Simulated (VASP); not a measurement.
A run of VASP 6.6.1:

Contents of INCAR:

```
PREC     = Accurate       # precision mode
ENCUT    = 500            # plane-wave cutoff, eV
EDIFF    = 1E-6           # SCF threshold, eV
ISMEAR   = 0              # smearing method
SIGMA    = 0.15           # smearing width, eV
LREAL    = False          # projectors in reciprocal space
LASPH    = True           # aspherical terms in the spheres
NELM     = 120            # most SCF steps
ALGO     = Normal         # electronic algorithm
ISIF     = 2              # what is computed and relaxed
LWAVE    = False          # write WAVECAR
LCHARG   = False          # write CHGCAR
GGA      = PS             # functional
NBANDS   = 10             # bands
GGA_COMPAT= False
```

KPOINTS

```
Automatic mesh
0
Gamma
  12 12 8
```

File POSCAR:

```
Al
1.0
   -1.6064390039      1.6064390039      1.6064390039
    1.6064390039     -1.6064390039      1.6064390039
    3.2128780077      3.2128780077      0.0000000000
Al
2
Direct
    0.0844139570      0.0951345509      0.0565380004
    0.4155860430      0.4048654491      0.4434619996
```

Potentials or basis: VASP PAW PBE potentials, release 64 (Al).

Launch:

```bash
$ cat potpaw_PBE.64/Al/POTCAR > POTCAR
$ mpirun -np 1 vasp_std > vasp.out
```

Hardware: 1 thread of Intel(R) Xeon(R) Processor (Emerald Rapids) (shared host).

**Question.** Estimate the wall time of this run.

**Answer.** Run time: 3.3 min on 1 thread of Intel(R) Xeon(R) Processor (Emerald Rapids), with other jobs on the host, peak memory 0.25 GiB. Counts: scf iterations 12, k points 580.
